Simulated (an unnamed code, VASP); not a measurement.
Ga5As2N3: VASP beside the unnamed code

```
Ga As N
1.0
     0.00000   -3.57804    0.00000
     3.57804    0.00000    0.00000
    -1.78902    1.78902   12.34278
Ga As N
5 2 3
Direct
  0.62783 0.62783 0.25567
  0.21004 0.21004 0.42008
  0.78996 0.78996 0.57992
  0.37217 0.37217 0.74433
  0.00000 0.00000 0.00000
  0.93653 0.43653 0.87305
  0.56347 0.06347 0.12695
  0.16992 0.66992 0.33983
  0.75000 0.25000 0.50000
  0.33008 0.83008 0.66017
```

Alike in both runs: task single point; functional PBE; k mesh 6 × 6 × 6; occupations gaussian, width 0.2 eV; no spin polarisation.

|  | VASP | unnamed code |
| --- | --- | --- |
| version | VASP 6.6.1 | unnamed code |
| potentials or method | VASP PAW PBE potentials, release 64 (Ga_d, As, N) | scalar-relativistic, plane waves, PAW |
| plane-wave cutoff (eV) | 520 | 420 |
| valence electrons in the cell | 90 | 110 |

|  | VASP | unnamed code | unnamed code less VASP |
| --- | --- | --- | --- |
| gap on the k mesh at the Fermi level (eV) | none | none | - |
| pressure (GPa) | 0.2 | 0.0 | -0.25 |
| traceless stress, the component that is largest in VASP (GPa) | -0.06 | -0.05 | +0.011 |
| rms of the force components (eV/Å) | 0.004 | 0.004 | +0.0003 |

Atom by atom the forces differ by 0.001 eV/Å (rms over components). A gap of «none» marks a metal or a gap that the smearing closes. VASP's potentials hold 90 valence electrons a cell and the unnamed code's 110, so a difference there can come from the potentials and not from the codes.

Run times:

- unnamed code: 16 s of wall time on 4 threads of an Intel Xeon at 2.5 GHz (Skylake/Cascade Lake), started by `dft run input.yaml --threads 4 --pin off --max-ram 8192MiB --backend cpu --events-out ev --progress --plain --runs-dir out`.

Each run was timed once on a host shared with other jobs, which can slow it. A run may also have computed things that aren't shown. The unnamed code was a development build.
